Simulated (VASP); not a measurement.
A run of VASP 6.6.1:

Contents of POSCAR:

```
HfSi
1.0
    3.3460582494      0.0000000000      0.0000000000
    0.0000000000      3.3460582494      0.0000000000
    0.0000000000      0.0000000000      3.3460582494
Hf Si
1 1
Direct
    0.0000000000      0.0000000000      0.0000000000
    0.5000000000      0.5000000000      0.5000000000
```

Contents of INCAR.step1:

```
SYSTEM = HfSi
  PREC = Accurate
  ENCUT = 550
  ISMEAR = 0
  SIGMA = 0.05
  LREAL = .False.
  LASPH = .True.
  NELM = 120
  NBANDS = 14
  GGA = PE
  ALGO = Normal
  EDIFF = 1E-5
  LWAVE = .True.
  LCHARG = .False.
  GGA_COMPAT = .False.
```

Contents of INCAR.step2:

```
SYSTEM = HfSi
  PREC = Accurate
  ENCUT = 550
  EDIFF = 1E-6
  ISMEAR = 0
  SIGMA = 0.05
  LREAL = .False.
  LASPH = .True.
  NELM = 120
  ALGO = Normal
  ISIF = 2
  LWAVE = .False.
  LCHARG = .False.
  METAGGA = R2SCAN
  LMIXTAU = .True.
  NBANDS = 14
  ISTART = 1
  GGA_COMPAT = .False.
```

The input KPOINTS:

```
regular mesh
0
Gamma
  10 10 10
  0 0 0
```

Potentials or basis: VASP PAW PBE potentials, release 64 (Hf_pv, Si).

Run with:

```sh
$ cat potpaw_PBE.64/Hf_pv/POTCAR potpaw_PBE.64/Si/POTCAR > POTCAR
$ cp INCAR.step1 INCAR
$ mpirun -np 1 vasp_std > vasp.out
$ cp INCAR.step2 INCAR
$ mpirun -np 1 vasp_std > vasp.out
```

Hardware: 1 thread of Intel Xeon 8481C, with other jobs on the host.

Question: How long does it take, and how much memory?

Answer: It took 91 s on 1 thread of Intel Xeon 8481C (shared host), peak memory 0.18 GiB. Counts: k points 56.
